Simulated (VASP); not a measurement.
# TiSi12N16 (a cell with a defect) in VASP: further runs, part 2 of 2

VASP 6.6.1.

## (4) Single point, PBE

The input, INCAR:

```
  ALGO = Normal
  EDIFF = 1E-6
  ENCUT = 520
  GGA = PE
  GGA_COMPAT = F
  ISIF = 2
  ISMEAR = -1
  LASPH = T
  LCHARG = F
  LREAL = F
  LWAVE = F
  NBANDS = 90
  NELECT = 138.0
  NELM = 120
  PREC = Accurate
  SIGMA = 0.01
```

The input, KPOINTS:

```
k-points
0
Gamma
  1 1 1
```

The input, POSCAR:

```
TiSi12N16
1.0
    7.6633883341      0.0000000029      0.0000000000
   -3.8316941696      6.6366889750      0.0000000000
    0.0000000000      0.0000000000      5.8522780000
Si N Ti
12 16 1
Direct
    0.2236505305      0.8170095096      0.3761175775
    0.4067852095      0.2280610460      0.1295220627
    0.8205019248      0.5920136212      0.1295573546
    0.1817013962      0.4061400783      0.3761275828
    0.5925693014      0.7750978281      0.3761162692
    0.7706805989      0.1782736824      0.1295545512
    0.2279025155      0.8205946596      0.8707016254
    0.4060326537      0.2237543493      0.6240973730
    0.8169133046      0.5926951719      0.6240959372
    0.1781407062      0.4068780493      0.8706753703
    0.5918628690      0.7708519252      0.8707205529
    0.7749712411      0.1818420053      0.6240988392
    0.3326518918      0.6660852116      0.3645602497
    0.6660093398      0.3328073570      0.1206858024
    0.9615346309      0.6618737285      0.3771292080
    0.2709796978      0.9615122867      0.1241346548
    0.6897292748      0.7278046086      0.1241424927
    0.3368071434      0.2991369013      0.3771133850
    0.0372493675      0.3089832657      0.1241142235
    0.6995410847      0.0372226690      0.3771127498
    0.3326348349      0.6661022911      0.8795294861
    0.6659567312      0.3327631603      0.6356211423
    0.9613644293      0.6898797568      0.8761052966
    0.2989700630      0.9616265942      0.6230997020
    0.6619251334      0.6998564977      0.6231198640
    0.3089291279      0.2711030434      0.8761052184
    0.0370831707      0.3369189724      0.6231111957
    0.7276145867      0.0373853549      0.8761133167
   -0.0007026383     -0.0005331412      0.0000485716
```

The run is started by

```
$ cat potpaw_PBE.64/Si/POTCAR potpaw_PBE.64/N/POTCAR potpaw_PBE.64/Ti_sv/POTCAR > POTCAR
$ mpirun -np 1 vasp_gam > vasp.out
```

Wall time 2.6 min (1 thread of Intel Xeon Platinum 8375C at 2.90GHz (Ice Lake), shared host); peak memory 0.39 GiB.

The run converged. Its results:

* Free energy: -248.2544 eV
* Largest force: 0.023 eV/Å

Forces in eV/Å, atoms in the order of the input:
```
Si   0.000  0.004 -0.007
Si  -0.007 -0.006 -0.004
Si  -0.004  0.010 -0.009
Si  -0.002  0.003 -0.011
Si   0.003  0.001 -0.005
Si   0.009  0.000 -0.008
Si  -0.007  0.004  0.004
Si  -0.001  0.001  0.008
Si   0.000  0.001  0.010
Si   0.004 -0.010  0.010
Si   0.008  0.004  0.002
Si  -0.005 -0.004  0.008
N   -0.001 -0.003 -0.010
N   -0.002 -0.002 -0.013
N   -0.003  0.005  0.002
N    0.017 -0.002  0.010
N   -0.008 -0.016  0.009
N   -0.001 -0.004  0.004
N   -0.010  0.016  0.012
N    0.006  0.001  0.005
N    0.000 -0.001  0.012
N    0.001  0.002  0.012
N    0.010 -0.018 -0.010
N   -0.003  0.000 -0.002
N    0.000  0.001 -0.004
N    0.007  0.016 -0.013
N    0.004 -0.003 -0.005
N   -0.016  0.002 -0.011
Ti   0.002 -0.001  0.001
```

Levels at points of the mesh, in eV from the Fermi level:
```tsv
k point	band 65	band 66	band 67	band 68	band 69	band 70	band 71	band 72	band 73	band 74
(0.00, 0.00, 0.00)	-3.01	-2.32	-1.99	-1.84	0.00	0.00	0.55	1.87	1.87	2.49
```

Caveat: the k points lie up to 1.07 Å⁻¹ apart, too coarse for converged energies, forces and pressures; the cell carries a net charge on a neutralising background, which shifts energy and pressure; the cell is charged against a uniform background, so pressure and absolute levels hang on convention.

## (5) Single point, PBE

The input, INCAR:

```
SYSTEM = TiSi12N16
  PREC = Accurate
  ENCUT = 520
  EDIFF = 1E-6
  ISMEAR = -1
  SIGMA = 0.01
  LREAL = .False.
  LASPH = .True.
  NELM = 120
  ALGO = Normal
  ISIF = 2
  LWAVE = .False.
  LCHARG = .False.
  GGA = PE
  NELECT = 138.0
  NBANDS = 90
  GGA_COMPAT = .False.
```

The input, KPOINTS:

```
Automatic mesh
0
Gamma
  1 1 1
  0 0 0
```

The input, POSCAR:

```
TiSi12N16
1.0
    7.6633883300      0.0000000000      0.0000000000
   -3.8316941700      6.6366889800      0.0000000000
    0.0000000000      0.0000000000      5.8522780000
Si N Ti
12 16 1
Direct
    0.2238599828      0.8170913363      0.3739521381
    0.4062503864      0.2238454531      0.1260276007
    0.8171121970      0.5927340816      0.1260245604
    0.1818941165      0.4062390412      0.3739627560
    0.5927560680      0.7751361531      0.3739481470
    0.7751371561      0.1818841119      0.1260319607
    0.2281230924      0.8206709210      0.8793779329
    0.4069456080      0.2281071487      0.6206023043
    0.8206934358      0.5920646724      0.6205917056
    0.1783152032      0.4069097225      0.8793962934
    0.5920774449      0.7708881335      0.8793719845
    0.7708773516      0.1783094073      0.6205898554
    0.3328407297      0.6661562660      0.3856129866
    0.6661626079      0.3328210953      0.1143697135
    0.9617443730      0.6619378031      0.3729999243
    0.2992481512      0.9617203579      0.1269730582
    0.6620401532      0.6997972118      0.1269677236
    0.3370246432      0.2992433304      0.3730085071
    0.0372641286      0.3369804459      0.1269876212
    0.6997184744      0.0372565077      0.3730018549
    0.3328365655      0.6661496197      0.8704216684
    0.6661759717      0.3328337398      0.6295728355
    0.9615961017      0.6899457902      0.8740706488
    0.2711341572      0.9615835750      0.6259021330
    0.6899749044      0.7278757627      0.6258952066
    0.3090583426      0.2711254283      0.8740772275
    0.0374105430      0.3090057714      0.6259116888
    0.7278656812      0.0374075895      0.8740674574
   -0.0005068308     -0.0005110659     -0.2499991857
```

The run is started by

```
$ cat potpaw_PBE.64/Si/POTCAR potpaw_PBE.64/N/POTCAR potpaw_PBE.64/Ti_sv/POTCAR > POTCAR
$ mpirun -np 1 vasp_gam > vasp.out
```

Run time: 2.1 min. Hardware: 1 thread of Intel Xeon Platinum 8375C at 2.90GHz (Ice Lake), shared host; peak memory 0.4 GiB.

It converged, with:

* Free energy: -248.2544 eV
* Largest force: 0.019 eV/Å

Forces on the atoms (eV/Å):
```
Si   0.000  0.003  0.007
Si  -0.002  0.000 -0.006
Si   0.001  0.002 -0.008
Si   0.000 -0.002  0.008
Si   0.002  0.000  0.006
Si   0.000 -0.003 -0.009
Si  -0.007  0.004 -0.007
Si  -0.009 -0.003  0.006
Si   0.000  0.005  0.007
Si   0.000 -0.005 -0.008
Si   0.008  0.002 -0.006
Si   0.007 -0.004  0.008
N    0.000 -0.001  0.004
N    0.000  0.001 -0.004
N   -0.006  0.001 -0.004
N   -0.004 -0.004  0.004
N   -0.002  0.003  0.005
N    0.002 -0.005 -0.004
N    0.005  0.000  0.004
N    0.004  0.004 -0.004
N    0.000  0.000 -0.005
N    0.000  0.000  0.005
N    0.006 -0.017  0.001
N    0.019 -0.005 -0.001
N   -0.012 -0.015 -0.001
N    0.011  0.014  0.002
N   -0.007  0.018 -0.001
N   -0.019  0.004  0.002
Ti   0.001  0.000  0.000
```

Levels at points of the mesh, in eV from the Fermi level:
```csv
k point,band 65,band 66,band 67,band 68,band 69,band 70,band 71,band 72,band 73,band 74
"(0.00, 0.00, 0.00)",-3.02,-2.32,-1.99,-1.84,0.00,0.00,0.55,1.87,1.87,2.49
```

Caveat: the k points lie up to 1.07 Å⁻¹ apart, too coarse for converged energies, forces and pressures; the cell carries a net charge on a neutralising background, which shifts energy and pressure; the cell is charged against a uniform background, so pressure and absolute levels hang on convention.

## (6) Single point, PBE

The input, INCAR:

```
SYSTEM = TiSi12N16
  ALGO = Normal
  EDIFF = 1E-6
  ENCUT = 520
  GGA = PE
  GGA_COMPAT = .False.
  ISIF = 2
  ISMEAR = -1
  LASPH = .True.
  LCHARG = .False.
  LREAL = .False.
  LWAVE = .False.
  NBANDS = 90
  NELECT = 138.0
  NELM = 120
  PREC = Accurate
  SIGMA = 0.01
```

The input, KPOINTS:

```
k-points
0
Gamma
  1 1 1
  0 0 0
```

The input, POSCAR:

```
TiSi12N16
1.0
    7.6633883300      0.0000000000      0.0000000000
   -3.8316941700      6.6366889800      0.0000000000
    0.0000000000      0.0000000000      5.8522780000
Si N Ti
12 16 1
Direct
    0.2236504919      0.8170095083      0.3761176417
    0.4067852121      0.2280610112      0.1295220425
    0.8205019387      0.5920135796      0.1295574134
    0.1817013950      0.4061400207      0.3761275524
    0.5925693061      0.7750977958      0.3761162747
    0.7706805377      0.1782736849      0.1295545085
    0.2279025891      0.8205947298      0.8707016311
    0.4060326957      0.2237543456      0.6240973173
    0.8169133084      0.5926952449      0.6240959503
    0.1781406804      0.4068780394      0.8706753165
    0.5918628855      0.7708520040      0.8707205980
    0.7749713041      0.1818420305      0.6240988552
    0.3326518885      0.6660851538      0.3645602618
    0.6660093208      0.3328073693      0.1206858252
    0.9615346819      0.6618737164      0.3771292136
    0.2709797462      0.9615122871      0.1241345678
    0.6897293402      0.7278046349      0.1241424280
    0.3368071999      0.2991369651      0.3771133224
    0.0372493812      0.3089832906      0.1241142338
    0.6995410506      0.0372226272      0.3771128097
    0.3326349010      0.6661023310      0.8795294755
    0.6659567117      0.3327632207      0.6356212060
    0.9613644390      0.6898796996      0.8761053388
    0.2989701337      0.9616266514      0.6230997571
    0.6619251039      0.6998565119      0.6231199201
    0.3089291696      0.2711031066      0.8761051679
    0.0370831023      0.3369189074      0.6231112056
    0.7276146036      0.0373853590      0.8761133699
   -0.0007026481     -0.0005330972      0.0000485281
```

Potentials or basis: VASP PAW PBE potentials, release 64 (Si, N, Ti_sv).

The run is started by

```
$ cat potpaw_PBE.64/Si/POTCAR potpaw_PBE.64/N/POTCAR potpaw_PBE.64/Ti_sv/POTCAR > POTCAR
$ mpirun -np 1 vasp_gam > vasp.out
```

OUTCAR:

```text
SYSTEM = TiSi12N16
   EDIFF = 1E-6
   ENCUT = 520
   GGA = PE
   ISIF = 2
   ISMEAR = -1
   LASPH = .True.
   LREAL = .False.
   NELECT = 138.0
   NELM = 120
   PREC = Accurate

 ion  position               nearest neighbor table
   1  0.224  0.817  0.376-  13 1.73  24 1.74  15 1.75  16 1.77   7 2.89   7 2.96   5 3.00   4 3.00
                             3 3.05   9 3.07   8 3.07   2 3.09
   2  0.407  0.228  0.130-  18 1.73  14 1.73  26 1.77  16 1.77  29 2.81   8 2.89   8 2.96   6 3.00
                             3 3.00   4 3.05   1 3.09   7 3.11  10 3.11
   3  0.821  0.592  0.130-  15 1.72  14 1.73  23 1.77  17 1.77  29 2.81   9 2.89   9 2.96   2 3.00
                             6 3.00   1 3.05   5 3.09   7 3.11  11 3.11
   4  0.182  0.406  0.376-  13 1.73  27 1.74  18 1.75  19 1.77  10 2.89  10 2.96   1 3.00   5 3.00
                             2 3.05   8 3.07  12 3.07   6 3.09
   5  0.593  0.775  0.376-  13 1.73  25 1.74  20 1.75  17 1.77  11 2.89  11 2.96   1 3.00   4 3.00
                             6 3.05  12 3.07   9 3.07   3 3.09
   6  0.771  0.178  0.130-  20 1.72  14 1.73  28 1.77  19 1.77  29 2.81  12 2.89  12 2.96   2 3.00
                             3 3.00   5 3.05   4 3.09  11 3.11  10 3.11
   7  0.228  0.821  0.871-  24 1.73  21 1.73  16 1.77  23 1.77  29 2.81   1 2.89   1 2.96  11 3.00
                            10 3.00   8 3.05   9 3.09   3 3.11   2 3.11
   8  0.406  0.224  0.624-  22 1.73  18 1.74  24 1.75  26 1.77   2 2.89   2 2.96  12 3.00   9 3.00
                             7 3.05   4 3.07   1 3.07  10 3.09
   9  0.817  0.593  0.624-  22 1.73  15 1.74  25 1.75  23 1.77   3 2.89   3 2.96  12 3.00   8 3.00
[... 8 lines left out ...]
  14  0.666  0.333  0.121-   3 1.73   6 1.73   2 1.73
  15  0.962  0.662  0.377-   3 1.72   9 1.74   1 1.75
  16  0.271  0.962  0.124-   7 1.77   2 1.77   1 1.77
  17  0.690  0.728  0.124-  11 1.77   5 1.77   3 1.77
  18  0.337  0.299  0.377-   2 1.73   8 1.74   4 1.75
[... 8 lines left out ...]
  27  0.037  0.337  0.623-  10 1.72   4 1.74  12 1.75
  28  0.728  0.037  0.876-   6 1.77  11 1.77  12 1.77
  29  0.999  0.999  0.000-  10 2.81  11 2.81   6 2.81   7 2.81   3 2.81   2 2.81

  LATTYP: Found a hexagonal cell.
 ALAT       =     7.6633883300
 C/A-ratio  =     0.7636671597

  Lattice vectors:

 A1 = (   7.6633883300,   0.0000000000,   0.0000000000)
 A2 = (  -3.8316941700,   6.6366889800,   0.0000000000)
 A3 = (   0.0000000000,   0.0000000000,   5.8522780000)

Analysis of symmetry for initial positions (statically):
=====================================================================
 Subroutine PRICEL returns:
 Original cell was already a primitive cell.

 Routine SETGRP: Setting up the symmetry group for a
 hexagonal supercell.

 Subroutine GETGRP returns: Found  1 space group operations
 (whereof  1 operations were pure point group operations)
 out of a pool of 24 trial point group operations.

The static configuration has the point symmetry C_1 .

Analysis of symmetry for dynamics (positions and initial velocities):
=====================================================================
 Subroutine PRICEL returns:
 Original cell was already a primitive cell.

 Routine SETGRP: Setting up the symmetry group for a
 hexagonal supercell.

 Subroutine GETGRP returns: Found  1 space group operations
 (whereof  1 operations were pure point group operations)
 out of a pool of 24 trial point group operations.

The dynamic configuration has the point symmetry C_1 .

 Subroutine INISYM returns: Found  1 space group operations
[... 108 lines left out ...]
  0.000000  0.000000  0.000000      1.000000
   k-points           NKPTS =      1   k-points in BZ     NKDIM =      1   number of bands    NBANDS=     90
   number of dos      NEDOS =    301   number of ions     NIONS =     29
   total plane-waves  NPLWV = 172800
   dimension x,y,z NGX =    60 NGY =   60 NGZ =   48
   dimension x,y,z NGXF=   120 NGYF=  120 NGZF=   96
   ions per type =              12  16   1
   NGX,Y,Z   is equivalent  to a cutoff of  13.02, 13.02, 13.64 a.u.
   NGXF,Y,Z  is equivalent  to a cutoff of  26.03, 26.03, 27.27 a.u.
 SYSTEM =  TiSi12N16
   PREC   = accura    normal or accurate (medium, high low for compatibility)
   ISTART =      0    job   : 0-new  1-cont  2-samecut
   ICHARG =      2    charge: 1-file 2-atom 10-const
   ISPIN  =      1    spin polarized calculation?
   LNONCOLLINEAR =      F non collinear calculations
   LSORBIT =      F    spin-orbit coupling
   LASPH  =      T    aspherical Exc in radial PAW
   ENCUT  =  520.0 eV  38.22 Ry    6.18 a.u.  14.25 14.25 10.88*2*pi/ulx,y,z
   NELM   =    120;   NELMIN=  2; NELMDL= -5     # of ELM steps
   EDIFF  = 0.1E-05   stopping-criterion for ELM
   LREAL  =      F    real-space projection
   EDIFFG = 0.1E-04   stopping-criterion for IOM
   NSW    =      0    number of steps for IOM
   IBRION =     -1    ionic relax: 0-MD 1-quasi-New 2-CG
   NFREE  =      0    steps in history (QN), initial steepest desc. (CG)
   ISIF   =      2    stress and relaxation
   ISYM   =      2    0-nonsym 1-usesym 2-fastsym
   POTIM  = 0.5000    time-step for ionic-motion
   TEBEG  =    0.0;   TEEND  =   0.0 temperature during run
   PSTRESS=    0.0 pullay stress
   NELECT =     138.0000    total number of electrons
   NUPDOWN=      -1.0000    fix difference up-down
   EMIN   =  10.00;   EMAX   =-10.00  energy-range for DOS
   EFERMI =   0.00;   METHOD = LEGACY
   ISMEAR =    -1;   SIGMA  =   0.01  broadening in eV -4-tet -1-fermi 0-gaus
   EFERMI_NEDOS =   21; number of points for ismear=-14 and -15
   IALGO  =     38    algorithm
   IMIX   =      4    mixing-type and parameters
     AMIX     =   0.40;   BMIX     =  1.00
     AMIX_MAG =   1.60;   BMIX_MAG =  1.00
  volume/ion in A,a.u.               =      10.26        69.26
  Fermi-wavevector in a.u.,A,eV,Ry     =   1.267074  2.394423 21.843847  1.605477
  Thomas-Fermi vector in A             =   2.400242
   LORBIT       =      0    0 simple, 1 ext, 2 COOP (PROOUT), +10 PAW based schemes
   GGA     = PE    functional components
   LHFCALC =     F    Hartree Fock is set to
   AEXX    =    0.0000 exact exchange contribution
   IVDW    =     0    specifies the selected vdW correction
   LEPSILON=     F    determine dielectric tensor
   LRPA    =     F    only Hartree local field effects (RPA)
 non-spin polarized calculation
  energy-cutoff  :      520.00
  volume of cell :      297.64
 maximum number of plane-waves:      3980
 NGX is ok and might be reduce to    60
   NGX = 29   NGY = 29   NGZ = 21

 number of electron     137.9999993 magnetization

 Free energy of the ion-electron system (eV)
  ---------------------------------------------------
  ext. energy  EPLUGINS =         0.00000000
  ---------------------------------------------------
  free energy    TOTEN  =      -248.25443040 eV

  energy without entropy =     -248.22670461  energy(sigma->0) =     -248.24056750

 E-fermi :   9.0571     XC(G=0): -10.9780

 val. band max:        9.0570486370   @ k =   0.0000   0.0000   0.0000
 cond. band min:       9.0571356320   @ k =   0.0000   0.0000   0.0000
 fundamental gap:      0.0000869949
 Fermi energy:         9.0570921345

 k-point     1 :       0.0000    0.0000    0.0000
  band No.  band energies     occupation
      1     -48.5546      2.00000
      2     -24.9940      2.00000
      3     -24.8075      2.00000
      4     -24.8073      2.00000
      5     -10.7743      2.00000
      6      -9.4470      2.00000
[... 73 lines left out ...]
     80      12.4772      0.00000
     81      12.4778      0.00000
 [bands above 81 left out]

------------------------ aborting loop because EDIFF is reached ----------------------------------------

  FORCE on cell =-STRESS in cart. coord.  units (eV):
  Direction    XX          YY          ZZ          XY          YZ          ZX
  --------------------------------------------------------------------------------------
  -------------------------------------------------------------------------------------
  Total      -27.2895004    -27.3103798      4.5138094      0.0022958      0.0109971     -0.0007650
  in kB     -146.8956449   -147.0080358     24.2972183      0.0123580      0.0591957     -0.0041180
  external PRESSURE =     -89.8688208 kB  Pullay stress =       0.0000000 kB

 VOLUME and BASIS-vectors are now :
 -----------------------------------------------------------------------------
  energy-cutoff  :      520.00
  volume of cell :      297.64
      direct lattice vectors                 reciprocal lattice vectors
     7.663388330  0.000000000  0.000000000     0.130490582  0.075338772  0.000000000
    -3.831694170  6.636688980  0.000000000     0.000000000  0.150677545  0.000000000
     0.000000000  0.000000000  5.852278000     0.000000000  0.000000000  0.170873632

 POSITION                                       TOTAL-FORCE (eV/Angst)
 -----------------------------------------------------------------------------------
     -1.41661      5.42224      2.20114        -0.000214      0.004282     -0.007387
      2.24349      1.51357      0.75800        -0.006744     -0.006261     -0.003971
      4.01941      3.92901      0.75821        -0.004398      0.010279     -0.008674
     -0.16376      2.69542      2.20120        -0.002141      0.002992     -0.010611
      1.57115      5.14408      2.20114         0.002503      0.001078     -0.004729
      5.22293      1.18315      0.75819         0.009481     -0.000263     -0.007861
[... 21 lines left out ...]
      5.43274      0.24812      5.12726        -0.016237      0.001874     -0.010574
      3.82835      6.63315      0.00028         0.001756     -0.001222      0.001450
 -----------------------------------------------------------------------------------
    total drift:                               -0.000040     -0.000038      0.000056

  FREE ENERGIE OF THE ION-ELECTRON SYSTEM (eV)
  ---------------------------------------------------
  free  energy   TOTEN  =      -248.2544303990 eV

  energy  without entropy=     -248.2267046064  energy(sigma->0) =     -248.24056750
```

Wall time 2.1 min (1 thread of Intel Xeon Platinum 8375C at 2.90GHz (Ice Lake), shared host); peak memory 0.39 GiB.

Results:

* Free energy: -248.2544 eV
* Largest force: 0.023 eV/Å

Forces on the atoms (eV/Å):
```
Si   0.000  0.004 -0.007
Si  -0.007 -0.006 -0.004
Si  -0.004  0.010 -0.009
Si  -0.002  0.003 -0.011
Si   0.003  0.001 -0.005
Si   0.009  0.000 -0.008
Si  -0.007  0.004  0.004
Si  -0.001  0.001  0.008
Si   0.000  0.001  0.010
Si   0.004 -0.010  0.010
Si   0.008  0.004  0.002
Si  -0.005 -0.004  0.008
N   -0.002 -0.003 -0.009
N   -0.002 -0.002 -0.013
N   -0.003  0.005  0.002
N    0.017 -0.002  0.010
N   -0.008 -0.016  0.009
N   -0.001 -0.004  0.004
N   -0.010  0.016  0.012
N    0.006  0.001  0.005
N    0.000 -0.001  0.012
N    0.001  0.002  0.012
N    0.010 -0.018 -0.010
N   -0.003 -0.001 -0.002
N    0.000  0.001 -0.004
N    0.007  0.016 -0.013
N    0.004 -0.003 -0.005
N   -0.016  0.002 -0.011
Ti   0.002 -0.001  0.001
```

Caveat: the k points lie up to 1.07 Å⁻¹ apart, too coarse for converged energies, forces and pressures; the cell carries a net charge on a neutralising background, which shifts energy and pressure; the cell is charged against a uniform background, so pressure and absolute levels hang on convention.
